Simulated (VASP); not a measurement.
Input of a VASP 6.6.1 run:

The input POSCAR:

```
AlCu3
1.0
    3.6373766700      0.0000000000      0.0000000000
    0.0000000000      3.6373766700      0.0000000000
    0.0000000000      0.0000000000      3.6373766700
Al Cu
1 3
Direct
    0.0000000000      0.0000000000      0.0000000000
    0.5000000000      0.5000000000      0.0000000000
    0.5000000000      0.0000000000      0.5000000000
    0.0000000000      0.5000000000      0.5000000000
```

Contents of INCAR.step1:

```
SYSTEM = AlCu3
PREC = Accurate
ENCUT = 600
ISMEAR = 0
SIGMA = 0.1
LREAL = .FALSE.
LASPH = .TRUE.
NELM = 60
GGA = PE
ALGO = Normal
EDIFF = 1E-4
LWAVE = .TRUE.
LCHARG = .FALSE.
```

The input INCAR.step2:

```
SYSTEM = AlCu3
PREC = Accurate
ENCUT = 600
EDIFF = 1E-6
ISMEAR = 0
SIGMA = 0.1
LREAL = .FALSE.
LASPH = .TRUE.
NELM = 60
ALGO = Normal
ISIF = 3
LWAVE = .FALSE.
LCHARG = .FALSE.
METAGGA = R2SCAN
LMIXTAU = .TRUE.
IBRION = 2
NSW = 100
EDIFFG = -0.005
ISTART = 1
```

File KPOINTS:

```
regular mesh
0
G
  12 12 12
  0 0 0
```

Potentials or basis: VASP PAW PBE potentials, release 64 (Al, Cu).

Launch:

```sh
$ cat potpaw_PBE.64/Al/POTCAR potpaw_PBE.64/Cu/POTCAR > POTCAR
$ cp INCAR.step1 INCAR
$ mpirun -np 1 vasp_std > vasp.out
$ cp INCAR.step2 INCAR
$ mpirun -np 1 vasp_std > vasp.out
```

(1) What does it give for the relaxed cell?

(2) What does it give for the band gap on the k mesh?

(3) What does it give for the relaxed volume?

Results:

(1) a = 3.645 Å, b = 3.645 Å, c = 3.645 Å, α = 90.00°, β = 90.00°, γ = 90.00°.

(2) zero (bands 18 and 19 overlap by 5.78 eV).

(3) 12.10 Å³/atom.

Caveat: the PAW data sets were made with another functional, which shifts forces and pressure a little.

Time and hardware: the r2SCAN cell relaxation behind this (4 atoms in its input) took 12 min of wall time on one MPI rank of AMD EPYC 7R13 (Zen 3). The host was shared, so the time is rough.
